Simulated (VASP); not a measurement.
# RbCClO2 (C2/m) in VASP: single point with PBE

Aim: the single point of RbCClO2 with PBE.

All numbers are computed with VASP 6.6.1; they aren't measurements. Logs are shortened: lines on timing, memory, paths and dates and some standing lists are left out, and cuts for length are marked.

## (1) The cell of the first run

Symmetry: C2/m, No. 12, monoclinic system. Conventional cell: a = 6.730 Å, b = 6.727 Å, c = 12.393 Å, α = 90.00°, β = 95.35°, γ = 90.00°. C (site symmetry 2) has 2 O at 1.17 Å within 1.6 Å. Cl (site symmetry m) has 5 Rb at 3.28 to 3.37 Å and 4 O at 4.21 to 4.23 Å within 4.3 Å. O (site symmetry 1) has 1 C at 1.17 Å within 1.6 Å. Within 4.3 Å of Rb (site symmetry m) lie 5 Cl at 3.28 to 3.37 Å and 4 O at 4.24 to 4.25 Å.

## (2) Single point, PBE

File INCAR:

```
PREC = Accurate
ENCUT = 520
EDIFF = 1E-6
ISMEAR = -1
SIGMA = 0.1
LREAL = F
LASPH = T
NELM = 60
ALGO = Normal
ISIF = 2
LWAVE = F
LCHARG = T
GGA = PE
LELF = T
LVHAR = T
NBANDS = 43
```

File KPOINTS:

```
regular mesh
0
Gamma
  5 5 2
```

File POSCAR:

```
RbCClO2
1.0
    3.3649186152      3.3637069114     -0.0267382305
    3.3649186152     -3.3637069114     -0.0267382305
    1.0576123313      0.0000000000    -12.3474235344
C Cl O Rb
2 2 4 2
Direct
    0.7483507626      0.2516492374      0.5000000000
    0.2516492374      0.7483507626      0.5000000000
    0.2729655569      0.2729655569      0.8661859644
    0.7270344431      0.7270344431      0.1338140356
    0.8167379362      0.3193846175      0.5835425099
    0.6806153825      0.1832620638      0.4164574901
    0.1832620638      0.6806153825      0.4164574901
    0.3193846175      0.8167379362      0.5835425099
    0.7725647058      0.7725647058      0.8681179568
    0.2274352942      0.2274352942      0.1318820432
```

Potentials or basis: VASP PAW PBE potentials, release 64 (C, Cl, O, Rb_sv).

Started as:

```sh
$ cat potpaw_PBE.64/C/POTCAR potpaw_PBE.64/Cl/POTCAR potpaw_PBE.64/O/POTCAR potpaw_PBE.64/Rb_sv/POTCAR > POTCAR
$ mpirun -np 1 vasp_std > vasp.out
```

OUTCAR:

```text
PREC = Accurate
   ENCUT = 520
   EDIFF = 1E-6
   ISMEAR = -1
   LREAL = F
   LASPH = T
   NELM = 60
   ISIF = 2
   GGA = PE

 ion  position               nearest neighbor table
   1  0.748  0.252  0.500-   5 1.17   6 1.17
   2  0.252  0.748  0.500-   7 1.17   8 1.17
   3  0.273  0.273  0.866-  10 3.28   9 3.36   9 3.36   9 3.36   9 3.37
   4  0.727  0.727  0.134-   9 3.28  10 3.36  10 3.36  10 3.36  10 3.37
   5  0.817  0.319  0.584-   1 1.17
   6  0.681  0.183  0.416-   1 1.17
   7  0.183  0.681  0.416-   2 1.17
   8  0.319  0.817  0.584-   2 1.17
   9  0.773  0.773  0.868-   4 3.28   3 3.36   3 3.36   3 3.36   3 3.37  10 4.68  10 4.68  10 4.68
                            10 4.68
  10  0.227  0.227  0.132-   3 3.28   4 3.36   4 3.36   4 3.36   4 3.37   9 4.68   9 4.68   9 4.68
                             9 4.68

  LATTYP: Found a base centered monoclinic cell.
 ALAT       =     6.7300496937
 B/A-ratio  =     0.9996083430
 C/A-ratio  =     1.8413883922
 COS(beta)  =    -0.0932562439

  Lattice vectors:

 A1 = (  -3.3649186152,  -3.3637069114,   0.0267382305)
 A2 = (  -3.3649186152,   3.3637069114,   0.0267382305)
 A3 = (   1.0576123313,   0.0000000000, -12.3474235344)

Analysis of symmetry for initial positions (statically):
=====================================================================
 Subroutine PRICEL returns:
 Original cell was already a primitive cell.

 Routine SETGRP: Setting up the symmetry group for a
 base centered monoclinic supercell.

 Subroutine GETGRP returns: Found  4 space group operations
 (whereof  4 operations were pure point group operations)
 out of a pool of  4 trial point group operations.

The static configuration has the point symmetry C_2h.

Analysis of symmetry for dynamics (positions and initial velocities):
=====================================================================
 Subroutine PRICEL returns:
 Original cell was already a primitive cell.

 Routine SETGRP: Setting up the symmetry group for a
 base centered monoclinic supercell.

 Subroutine GETGRP returns: Found  4 space group operations
 (whereof  4 operations were pure point group operations)
 out of a pool of  4 trial point group operations.

The dynamic configuration has the point symmetry C_2h.

 Subroutine INISYM returns: Found  4 space group operations
[... 109 lines left out ...]
   NSW    =      0    number of steps for IOM
   IBRION =     -1    ionic relax: 0-MD 1-quasi-New 2-CG
   NFREE  =      0    steps in history (QN), initial steepest desc. (CG)
   ISIF   =      2    stress and relaxation
   ISYM   =      2    0-nonsym 1-usesym 2-fastsym
   POTIM  = 0.5000    time-step for ionic-motion
   TEBEG  =    0.0;   TEEND  =   0.0 temperature during run
   PSTRESS=    0.0 pullay stress
   NELECT =      64.0000    total number of electrons
   NUPDOWN=      -1.0000    fix difference up-down
   EMIN   =  10.00;   EMAX   =-10.00  energy-range for DOS
   EFERMI =   0.00;   METHOD = LEGACY
   ISMEAR =    -1;   SIGMA  =   0.10  broadening in eV -4-tet -1-fermi 0-gaus
   EFERMI_NEDOS =   21; number of points for ismear=-14 and -15
   IALGO  =     38    algorithm
   IMIX   =      4    mixing-type and parameters
     AMIX     =   0.40;   BMIX     =  1.00
     AMIX_MAG =   1.60;   BMIX_MAG =  1.00
  volume/ion in A,a.u.               =      27.93       188.50
  Fermi-wavevector in a.u.,A,eV,Ry     =   1.001768  1.893067 13.653971  1.003539
  Thomas-Fermi vector in A             =   2.134211
   LORBIT       =      0    0 simple, 1 ext, 2 COOP (PROOUT), +10 PAW based schemes
   GGA     = PE    functional components
   LHFCALC =     F    Hartree Fock is set to
   AEXX    =    0.0000 exact exchange contribution
   IVDW    =     0    specifies the selected vdW correction
   LEPSILON=     F    determine dielectric tensor
   LRPA    =     F    only Hartree local field effects (RPA)
 non-spin polarized calculation
  energy-cutoff  :      520.00
  volume of cell :      279.32
 maximum number of plane-waves:      7554
   NGX = 17   NGY = 17   NGZ = 45

 number of electron      64.0000011 magnetization

 Free energy of the ion-electron system (eV)
  ---------------------------------------------------
  ext. energy  EPLUGINS =         0.00000000
  ---------------------------------------------------
  free energy    TOTEN  =       -58.92470649 eV

  energy without entropy =      -58.92470617  energy(sigma->0) =      -58.92470633

 E-fermi :  -0.2298     XC(G=0):  -6.7523

 val. band max:       -1.9259981448   @ k =   0.0000   0.0000   0.0000
 cond. band min:       1.1203773318   @ k =   0.0000   0.0000   0.0000
 fundamental gap:      3.0463754766
 Fermi energy:        -0.2298439458

 k-point     1 :       0.0000    0.0000    0.0000
  band No.  band energies     occupation
      1     -26.2937      2.00000
      2     -26.2850      2.00000
      3     -26.0654      2.00000
      4     -25.8432      2.00000
      5     -24.9424      2.00000
      6     -24.9341      2.00000
[... 817 lines left out ...]
     42       5.7055      0.00000
     43       6.1891      0.00000

------------------------ aborting loop because EDIFF is reached ----------------------------------------

  FORCE on cell =-STRESS in cart. coord.  units (eV):
  Direction    XX          YY          ZZ          XY          YZ          ZX
  --------------------------------------------------------------------------------------
  -------------------------------------------------------------------------------------
  Total        0.5138363     -0.1228437      2.1728638      0.0000000      0.0000000     -1.2317767
  in kB        2.9473522     -0.7046281     12.4634914      0.0000000      0.0000000     -7.0654399
  external PRESSURE =       4.9020718 kB  Pullay stress =       0.0000000 kB

 VOLUME and BASIS-vectors are now :
 -----------------------------------------------------------------------------
  energy-cutoff  :      520.00
  volume of cell :      279.32
      direct lattice vectors                 reciprocal lattice vectors
     3.364918615  3.363706911 -0.026738231     0.148693208  0.148645531  0.012736242
     3.364918615 -3.363706911 -0.026738231     0.148693208 -0.148645531  0.012736242
     1.057612331  0.000000000-12.347423534    -0.000643988  0.000000000 -0.081043716

 POSITION                                       TOTAL-FORCE (eV/Angst)
 -----------------------------------------------------------------------------------
      3.89372      1.67076     -6.20045        -0.000000     -0.002179     -0.000000
      3.89372     -1.67076     -6.20045        -0.000000      0.002179     -0.000000
      2.75310      0.00000    -10.70976         0.000066      0.000000      0.003459
      5.03435      0.00000     -1.69114        -0.000066      0.000000     -0.003459
      4.44012      1.67295     -7.23562         0.301881      0.000569     -0.560550
      3.34733      1.67295     -5.16528        -0.301881      0.000569      0.560550
      3.34733     -1.67295     -5.16528        -0.301881     -0.000569      0.560550
      4.44012     -1.67295     -7.23562         0.301881     -0.000569     -0.560550
      6.11737      0.00000    -10.76033        -0.000113      0.000000      0.002240
      1.67008      0.00000     -1.64057         0.000113      0.000000     -0.002240
 -----------------------------------------------------------------------------------
    total drift:                                0.000000      0.000000     -0.000000

  FREE ENERGIE OF THE ION-ELECTRON SYSTEM (eV)
  ---------------------------------------------------
  free  energy   TOTEN  =       -58.9247064887 eV

  energy  without entropy=      -58.9247061694  energy(sigma->0) =      -58.92470633
```

OSZICAR:

```text
N       E                     dE             d eps       ncg     rms          rms(c)
DAV:   1     0.481786890865E+03    0.48179E+03   -0.29105E+04  1548   0.127E+03
DAV:   2    -0.134937150127E+02   -0.49528E+03   -0.47770E+03  2045   0.288E+02
DAV:   3    -0.620961447294E+02   -0.48602E+02   -0.48356E+02  2072   0.962E+01
DAV:   4    -0.635222701741E+02   -0.14261E+01   -0.14217E+01  2168   0.154E+01
DAV:   5    -0.635895656168E+02   -0.67295E-01   -0.67271E-01  2386   0.265E+00    0.141E+01
DAV:   6    -0.595371056838E+02    0.40525E+01   -0.11666E+01  1799   0.146E+01    0.701E+00
DAV:   7    -0.591734486743E+02    0.36366E+00   -0.93120E-01  1949   0.415E+00    0.416E+00
DAV:   8    -0.590183714147E+02    0.15508E+00   -0.47760E-01  1997   0.279E+00    0.939E-01
DAV:   9    -0.589808514752E+02    0.37520E-01   -0.41385E-02  2064   0.970E-01    0.371E-01
DAV:  10    -0.589583922222E+02    0.22459E-01   -0.12703E-02  1925   0.459E-01    0.222E-01
DAV:  11    -0.589285906668E+02    0.29802E-01   -0.20853E-02  1861   0.519E-01    0.128E-01
DAV:  12    -0.589247408274E+02    0.38498E-02   -0.44780E-03  1965   0.318E-01    0.963E-02
DAV:  13    -0.589246841010E+02    0.56726E-04   -0.10196E-03  1911   0.185E-01    0.268E-02
DAV:  14    -0.589246998851E+02   -0.15784E-04   -0.19437E-04  1960   0.620E-02    0.149E-02
DAV:  15    -0.589247043555E+02   -0.44704E-05   -0.24633E-05  1857   0.212E-02    0.652E-03
DAV:  16    -0.589247061532E+02   -0.17977E-05   -0.39285E-06  1781   0.897E-03    0.142E-03
DAV:  17    -0.589247064887E+02   -0.33548E-06   -0.19779E-07  1261   0.221E-03
   1 F= -.58924706E+02 E0= -.58924706E+02  d E =-.319316E-06
```

Wall time 9 min (1 thread of Intel Xeon 8259CL, shared host); peak memory 0.46 GiB.

What came out:

- Free energy: -58.9247 eV
- Pressure: 0.5 GPa
- Largest force: 0.637 eV/Å
- Band gap on the k mesh: 3.05 eV

Forces on the atoms (eV/Å):
```
C    0.000 -0.002  0.000
C    0.000  0.002  0.000
Cl   0.000  0.000  0.003
Cl   0.000  0.000 -0.003
O    0.302  0.001 -0.561
O   -0.302  0.001  0.561
O   -0.302 -0.001  0.561
O    0.302 -0.001 -0.561
Rb   0.000  0.000  0.002
Rb   0.000  0.000 -0.002
```

Levels at points of the mesh, in eV from the valence-band top:
```csv
k point,band 30,band 31,band 32,band 33,band 34,band 35
"(0.00, 0.00, 0.00)",-0.06,0.00,0.00,3.05,4.09,4.13
"(0.00, 0.00, 0.50)",-0.06,0.00,0.00,3.11,4.09,4.12
```
